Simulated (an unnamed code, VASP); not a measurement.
One calculation of MgZn4O, two programs

INCAR

```
PREC     = Accurate       # precision mode
ENCUT    = 600            # plane-wave cutoff, eV
EDIFF    = 1E-6           # SCF threshold, eV
ISMEAR   = 0              # smearing method
SIGMA    = 0.2            # smearing width, eV
LREAL    = False          # projectors in reciprocal space
LASPH    = True           # aspherical terms in the spheres
NELM     = 60             # most SCF steps
ALGO     = Normal         # electronic algorithm
ISIF     = 3              # what is computed and relaxed
LWAVE    = False          # write WAVECAR
LCHARG   = False          # write CHGCAR
GGA      = PE             # functional
IBRION   = 2              # ionic algorithm
NSW      = 36             # ionic steps
EDIFFG   = -0.08          # ionic threshold
```

File KPOINTS:

```
Automatic mesh
0
Gamma
  4 4 3
```

The input POSCAR:

```
MgZn4O
1.0
    5.2000000000      0.0000000000      0.0000000000
   -2.6000000000      4.5033321000      0.0000000000
    0.0000000000      0.0000000000      6.8700000000
Mg Zn O
2 8 2
Direct
    0.0000000000      0.0000000000      0.5000000000
    0.0000000000      0.0000000000      0.0000000000
    0.5000000000      0.5000000000      0.7130000000
    0.5000000000      0.5000000000      0.2870000000
    0.0000000000      0.5000000000      0.2870000000
    0.0000000000      0.5000000000      0.7130000000
    0.5000000000      0.0000000000      0.7130000000
    0.5000000000      0.0000000000      0.2870000000
    0.6666666700      0.3333333300      0.0000000000
    0.3333333300      0.6666666700      0.0000000000
    0.6666666700      0.3333333300      0.5000000000
    0.3333333300      0.6666666700      0.5000000000
```

Input for the unnamed code:

```yaml
crystal:
  lattice:
    - [5.2, 0.0, 0.0]
    - [-2.6, 4.5033321, 0.0]
    - [0.0, 0.0, 6.87]
  atoms:
    - { symbol: Mg, position: [0.0, 0.0, 0.5] }
    - { symbol: Mg, position: [0.0, 0.0, 0.0] }
    - { symbol: Zn, position: [0.5, 0.5, 0.713] }
    - { symbol: Zn, position: [0.5, 0.5, 0.287] }
    - { symbol: Zn, position: [0.0, 0.5, 0.287] }
    - { symbol: Zn, position: [0.0, 0.5, 0.713] }
    - { symbol: Zn, position: [0.5, 0.0, 0.713] }
    - { symbol: Zn, position: [0.5, 0.0, 0.287] }
    - { symbol: Zn, position: [0.66666667, 0.33333333, 0.0] }
    - { symbol: Zn, position: [0.33333333, 0.66666667, 0.0] }
    - { symbol: O, position: [0.66666667, 0.33333333, 0.5] }
    - { symbol: O, position: [0.33333333, 0.66666667, 0.5] }
basis:
  ecutwfc: 420
kpoints:
  mp_grid: { grid: [4, 4, 3] }
hamiltonian:
  xc: pbe
scf:
  occupations: { method: gaussian, width: 0.2 }
  lower_state_search: "off"
output:
  forces: true
  stress: true
  eigenvalues: true
relax:
  adjacent_minimum: "off"
  f_tol: 0.08
  max_steps: 16
  cell: { stress_tol: 0.8 }
```

Alike in both runs: task relaxation of cell and atoms; functional PBE; k mesh 4 × 4 × 3; occupations gaussian, width 0.2 eV; no spin polarisation.

|  | VASP | unnamed code |
| --- | --- | --- |
| version | VASP 6.6.1 | unnamed code |
| potentials or method | VASP PAW PBE potentials, release 64 (Mg, Zn, O), cutoff 600 eV | scalar-relativistic, plane waves, PAW |
| valence electrons in the cell | 112 | 128 |

```tsv
	VASP	unnamed code	unnamed code less VASP
gap on the k mesh at the Fermi level, each at its own relaxed structure (eV)	none	none	-
relaxed volume (Å³/atom)	15.55	15.38	-0.168
relaxed cell length with the largest relative difference (Å)	7.388	7.492	+0.1041
```

A gap of «none» marks a metal or a gap that the smearing closes. VASP's potentials hold 112 valence electrons a cell and the unnamed code's 128, so a difference there can come from the potentials and not from the codes.

Noted on VASP's run: the volume moved by over 15 %.

Run times:

- unnamed code: 133 s of wall time on 1 thread of an Intel Xeon at 2.5 GHz (Skylake/Cascade Lake), started by `dft run input.yaml --threads 1 --pin off --max-ram 2560MiB --backend cpu --events-out ev --progress --plain --runs-dir out`.

Each run was timed once on a shared host, so it is rough. The unnamed code's time covers its whole relaxation, of 7 steps. The unnamed code was a development build.
